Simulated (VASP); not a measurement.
# MnO (Fm-3m) in VASP: notebook, part 2 of 2

VASP 6.6.1. The steps go on from the part before.

### 3 Single point, PBEsol, collinear spin, ferromagnetic start

INCAR

```
  PREC = Accurate
  ENCUT = 600
  EDIFF = 1E-6
  ISMEAR = 1
  SIGMA = 0.15
  LREAL = F
  LASPH = T
  NELM = 200
  ALGO = Normal
  ISIF = 2
  LWAVE = F
  LCHARG = T
  ISPIN = 2
  MAGMOM = 0.8 0.04
  LORBIT = 11
  NUPDOWN = 0.8
  LMAXMIX = 4
  GGA = PS
  LELF = T
  LVHAR = T
  NBANDS = 20
  GGA_COMPAT = F
```

KPOINTS

```
Automatic mesh
0
Gamma
  9 9 9
```

POSCAR

```
MnO
1.0
    3.1437970000      0.0000000000      0.0000000000
    1.5718985000      2.7226080663      0.0000000000
    1.5718985000      0.9075360221      2.5668995016
Mn O
1 1
Direct
    0.0000000000      0.0000000000      0.0000000000
    0.5000000000      0.5000000000      0.5000000000
```

Potentials or basis: VASP PAW PBE potentials, release 64 (Mn_pv, O).

The run is started by

```
> cat potpaw_PBE.64/Mn_pv/POTCAR potpaw_PBE.64/O/POTCAR > POTCAR
> mpirun -np 1 vasp_std > vasp.out
```

OUTCAR:

```text
PREC = Accurate
   ENCUT = 600
   EDIFF = 1E-6
   ISMEAR = 1
   LREAL = F
   LASPH = T
   NELM = 200
   ISIF = 2
   ISPIN = 2
   LORBIT = 11
   NUPDOWN = 0.8
   GGA = PS

 ion  position               nearest neighbor table
   1  0.000  0.000  0.000-   2 2.22   2 2.22   2 2.22   2 2.22   2 2.22   2 2.22
   2  0.500  0.500  0.500-   1 2.22   1 2.22   1 2.22   1 2.22   1 2.22   1 2.22

  LATTYP: Found a face centered cubic cell.
 ALAT       =     4.4460003547

  Lattice vectors:

 A1 = (   3.1437970000,   0.0000000000,   0.0000000000)
 A2 = (   1.5718985000,   2.7226080663,   0.0000000000)
 A3 = (   1.5718985000,   0.9075360221,   2.5668995016)

Analysis of symmetry for initial positions (statically):
=====================================================================
 Subroutine PRICEL returns:
 Original cell was already a primitive cell.

 Routine SETGRP: Setting up the symmetry group for a
 face centered cubic supercell.

 Subroutine GETGRP returns: Found 48 space group operations
 (whereof 48 operations were pure point group operations)
 out of a pool of 48 trial point group operations.

The static configuration has the point symmetry O_h .

Analysis of symmetry for dynamics (positions and initial velocities):
=====================================================================
 Subroutine PRICEL returns:
 Original cell was already a primitive cell.

 Routine SETGRP: Setting up the symmetry group for a
 face centered cubic supercell.

 Subroutine GETGRP returns: Found 48 space group operations
 (whereof 48 operations were pure point group operations)
 out of a pool of 48 trial point group operations.

The dynamic configuration has the point symmetry O_h .

Analysis of structural, dynamic, and magnetic symmetry:
=====================================================================
 Subroutine PRICEL returns:
 Original cell was already a primitive cell.

 Routine SETGRP: Setting up the symmetry group for a
 face centered cubic supercell.

 Subroutine GETGRP returns: Found 48 space group operations
 (whereof 48 operations were pure point group operations)
 out of a pool of 48 trial point group operations.

The overall configuration has the point symmetry O_h .

 Subroutine INISYM returns: Found 48 space group operations
 (whereof 48 operations are pure point group operations),
 and found     1 'primitive' translations

----------------------------------------------------------------------------------------

                                     Primitive cell

  volume of cell :      21.9709

  direct lattice vectors                    reciprocal lattice vectors
     3.143797000  0.000000000  0.000000000     0.318086696 -0.183647439 -0.129858350
     1.571898500  2.722608066  0.000000000     0.000000000  0.367294879 -0.129858350
     1.571898500  0.907536022  2.566899502     0.000000000  0.000000000  0.389575049

  length of vectors
     3.143797000  3.143797000  3.143797000     0.389575049  0.389575049  0.389575049

  position of ions in fractional coordinates (direct lattice)
     0.000000000  0.000000000  0.000000000
     0.500000000  0.500000000  0.500000000

  ion indices of the primitive-cell ions
   primitive index   ion index
                 1           1
                 2           2
[... 58 lines left out ...]
   dimension x,y,z NGXF=    56 NGYF=   56 NGZF=   56
   ions per type =               1   1
   NGX,Y,Z   is equivalent  to a cutoff of  14.81, 14.81, 14.81 a.u.
   NGXF,Y,Z  is equivalent  to a cutoff of  29.61, 29.61, 29.61 a.u.
 SYSTEM =  unknown system
   PREC   = accura    normal or accurate (medium, high low for compatibility)
   ISTART =      0    job   : 0-new  1-cont  2-samecut
   ICHARG =      2    charge: 1-file 2-atom 10-const
   ISPIN  =      2    spin polarized calculation?
   LNONCOLLINEAR =      F non collinear calculations
   LSORBIT =      F    spin-orbit coupling
   LASPH  =      T    aspherical Exc in radial PAW
   ENCUT  =  600.0 eV  44.10 Ry    6.64 a.u.   6.28  6.28  6.28*2*pi/ulx,y,z
   NELM   =    200;   NELMIN=  2; NELMDL= -5     # of ELM steps
   EDIFF  = 0.1E-05   stopping-criterion for ELM
   LREAL  =      F    real-space projection
[... 7 lines left out ...]
   TEBEG  =    0.0;   TEEND  =   0.0 temperature during run
   PSTRESS=    0.0 pullay stress
   NELECT =      19.0000    total number of electrons
   NUPDOWN=       0.8000    fix difference up-down
   EMIN   =  10.00;   EMAX   =-10.00  energy-range for DOS
   EFERMI =   0.00;   METHOD = LEGACY
   ISMEAR =     1;   SIGMA  =   0.15  broadening in eV -4-tet -1-fermi 0-gaus
   EFERMI_NEDOS =   21; number of points for ismear=-14 and -15
   IALGO  =     38    algorithm
   IMIX   =      4    mixing-type and parameters
     AMIX     =   0.40;   BMIX     =  1.00
     AMIX_MAG =   1.60;   BMIX_MAG =  1.00
  volume/ion in A,a.u.               =      10.99        74.13
  Fermi-wavevector in a.u.,A,eV,Ry     =   1.559708  2.947420 33.098729  2.432688
  Thomas-Fermi vector in A             =   2.663027
   LORBIT       =     11    0 simple, 1 ext, 2 COOP (PROOUT), +10 PAW based schemes
   GGA     = PS    functional components
   LHFCALC =     F    Hartree Fock is set to
   AEXX    =    0.0000 exact exchange contribution
   IVDW    =     0    specifies the selected vdW correction
   LEPSILON=     F    determine dielectric tensor
   LRPA    =     F    only Hartree local field effects (RPA)
 spin polarized calculation
 Methfessel and Paxton  Order N= 1 SIGMA  =   0.15
  energy-cutoff  :      600.00
  volume of cell :       21.97
 maximum number of plane-waves:       751
 NGX is ok and might be reduce to    28

 number of electron      18.9999996 magnetization       0.8000086

 Free energy of the ion-electron system (eV)
  ---------------------------------------------------
  ext. energy  EPLUGINS =         0.00000000
  ---------------------------------------------------
  free energy    TOTEN  =       -15.28511446 eV

  energy without entropy =      -15.28426918  energy(sigma->0) =      -15.28483270

 E-fermi :   7.2282     XC(G=0): -12.2419

 val. band max:        7.2263762872   @ k =   0.3333   0.2222   0.0000
 cond. band min:       6.5072878595   @ k =   0.1111   0.1111   0.0000
 fundamental gap:     -0.7190884277
 Fermi energy:         6.4607716201

 spin component 1

 k-point     1 :       0.0000    0.0000    0.0000
  band No.  band energies     occupation
      1     -41.3879      1.00000
      2     -41.3879      1.00000
      3     -41.3878      1.00000
      4     -13.1852      1.00000
      5       3.1799      1.00000
      6       3.1799      1.00000
[... 541 lines left out ...]
     19      33.4239      0.00000
     20      35.4162      0.00000

 [... further k-points ...]

 spin component 2

 k-point     1 :       0.0000    0.0000    0.0000
  band No.  band energies     occupation
      1     -40.6351      1.00000
      2     -40.6351      1.00000
      3     -40.6351      1.00000
      4     -13.1319      1.00000
      5       3.2289      1.00000
      6       3.2289      1.00000
[... 541 lines left out ...]
     19      33.4611      0.00000
     20      35.4239      0.00000

 [... further k-points ...]

------------------------ aborting loop because EDIFF is reached ----------------------------------------

  FORCE on cell =-STRESS in cart. coord.  units (eV):
  Direction    XX          YY          ZZ          XY          YZ          ZX
  --------------------------------------------------------------------------------------
  -------------------------------------------------------------------------------------
  Total       -4.7815803     -4.7815803     -4.7815803     -0.0000000     -0.0000000     -0.0000000
  in kB     -348.6852256   -348.6852256   -348.6852256     -0.0000000     -0.0000000     -0.0000000
  external PRESSURE =    -348.6852256 kB  Pullay stress =       0.0000000 kB

 VOLUME and BASIS-vectors are now :
 -----------------------------------------------------------------------------
  energy-cutoff  :      600.00
  volume of cell :       21.97
      direct lattice vectors                 reciprocal lattice vectors
     3.143797000  0.000000000  0.000000000     0.318086696 -0.183647439 -0.129858350
     1.571898500  2.722608066  0.000000000     0.000000000  0.367294879 -0.129858350
     1.571898500  0.907536022  2.566899502     0.000000000  0.000000000  0.389575049

 POSITION                                       TOTAL-FORCE (eV/Angst)
 -----------------------------------------------------------------------------------
      0.00000      0.00000      0.00000        -0.000000      0.000000      0.000000
      3.14380      1.81507      1.28345         0.000000     -0.000000      0.000000
 -----------------------------------------------------------------------------------
    total drift:                                0.000000      0.000000      0.000000

  FREE ENERGIE OF THE ION-ELECTRON SYSTEM (eV)
  ---------------------------------------------------
  free  energy   TOTEN  =       -15.2851144631 eV

  energy  without entropy=      -15.2842691833  energy(sigma->0) =      -15.28483270

 total charge

# of ion       s       p       d       tot
------------------------------------------
    1        0.187   6.156   5.055  11.399
    2        1.553   3.327   0.000   4.880
--------------------------------------------------
tot          1.740   9.483   5.055  16.279

 magnetization (x)

# of ion       s       p       d       tot
------------------------------------------
    1       -0.005  -0.004   0.771   0.763
    2       -0.019   0.060   0.000   0.041
--------------------------------------------------
tot         -0.023   0.056   0.771   0.804
```

It took 58 s on 1 thread of Intel Xeon 8481C, shared host; peak memory 0.19 GiB.

What came out:

- Free energy: -15.2851 eV
- Pressure: -34.9 GPa
- Net moment: 0.80 μB per cell
- Site moments: Mn +0.76; O +0.04 μB
- Valence electrons inside the program's atomic spheres: Mn 11.40; O 4.88

Caveat: the cell stands under tension; the PAW data sets were made with another functional, which shifts forces and pressure a little; the total moment is fixed, so each spin has its own Fermi level and the state may be an excited one; a cell with one magnetic atom can't hold antiferromagnetic order, which such compounds often take.
